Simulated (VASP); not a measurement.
A run of VASP 6.6.1 is set up as follows.

The input POSCAR:

```
Na16H
1.0
    8.4600000000      0.0000000000      0.0000000000
    0.0000000000      8.4600000000      0.0000000000
    0.0000000000      0.0000000000      8.4600000000
Na H
16 1
Direct
    0.0002900591     -0.0020057787      0.0002416356
    0.4997971116     -0.0019794184      0.0002416753
   -0.0004810704      0.4963880532      0.0001640204
    0.0131353883      0.0087124437      0.4999730385
    0.2499885397      0.2425482056      0.2597630882
    0.5005773897      0.4963693229      0.0001642052
    0.4870804900      0.0085899860      0.4999726510
    0.7500848801      0.2516531028      0.2505212683
   -0.0011997095      0.5055829673      0.5001212921
    0.2500357747      0.7433638810      0.2480095157
    0.2499883079      0.2428759580      0.7408838915
    0.5011865034      0.5054668698      0.5001216467
    0.7500485765      0.7542445437      0.2506985955
    0.7500851644      0.2515792638      0.7497466233
    0.2500363764      0.7436402026      0.7520306090
    0.7500488964      0.7542943341      0.7495969008
    0.2500415219      0.1296655628      0.4998881428
```

Contents of INCAR.step1:

```
  PREC = Accurate
  ENCUT = 520
  ISMEAR = -1
  SIGMA = 0.1
  LREAL = Auto
  LASPH = T
  NELM = 60
  NBANDS = 70
  GGA = PE
  ALGO = Normal
  EDIFF = 1E-4
  LWAVE = T
  LCHARG = F
```

INCAR.step2

```
  PREC = Accurate
  ENCUT = 520
  EDIFF = 1E-6
  ISMEAR = -1
  SIGMA = 0.1
  LREAL = Auto
  LASPH = T
  NELM = 60
  ALGO = Normal
  ISIF = 2
  LWAVE = F
  LCHARG = F
  METAGGA = R2SCAN
  LMIXTAU = T
  IVDW = 12
  VDW_S6 = 1.0
  VDW_S8 = 0.78981345
  VDW_A1 = 0.49484001
  VDW_A2 = 5.73083694
  NBANDS = 70
  ISTART = 1
```

File KPOINTS:

```
Automatic mesh
0
Gamma
  2 2 2
```

Potentials or basis: VASP PAW PBE potentials, release 64 (Na_pv, H).

The run is started by

```sh
$ cat potpaw_PBE.64/Na_pv/POTCAR potpaw_PBE.64/H/POTCAR > POTCAR
$ cp INCAR.step1 INCAR
$ mpirun -np 1 vasp_std > vasp.out
$ cp INCAR.step2 INCAR
$ mpirun -np 1 vasp_std > vasp.out
```

Problem. Predict the dispersion energy per atom.

Solution. -0.068 eV.

Problem. Estimate the pressure.

Solution. -0.3 GPa.

Problem. Predict the band gap on the k mesh.

Solution. Zero (an odd number of electrons rules out a gap without spin polarisation).

Problem. Estimate the largest force.

Solution. 0.039 eV/Å.

Forces on the atoms (eV/Å):
```
Na   0.009 -0.019  0.001
Na  -0.009 -0.020  0.001
Na   0.002  0.000 -0.001
Na  -0.019 -0.034  0.002
Na   0.001  0.025  0.004
Na  -0.003 -0.001 -0.002
Na   0.018 -0.032  0.002
Na   0.001  0.017  0.014
Na   0.001  0.007 -0.001
Na   0.000 -0.013 -0.010
Na   0.000  0.033 -0.010
Na  -0.001  0.010 -0.001
Na  -0.001  0.013 -0.007
Na   0.001  0.019 -0.010
Na   0.000 -0.018  0.006
Na   0.000  0.015  0.005
H    0.002 -0.002  0.008
```

Caveat: the k points lie up to 0.37 Å⁻¹ apart, too coarse for converged energies and pressures of a metal; the PAW data sets were made with another functional, which shifts forces and pressure a little.

Cost: the r2SCAN+D3(BJ) single point behind this (17 atoms in its input) took 25 min (wall time) on one MPI rank of virtual AMD Turin. The host was shared with other jobs, which can slow a run.
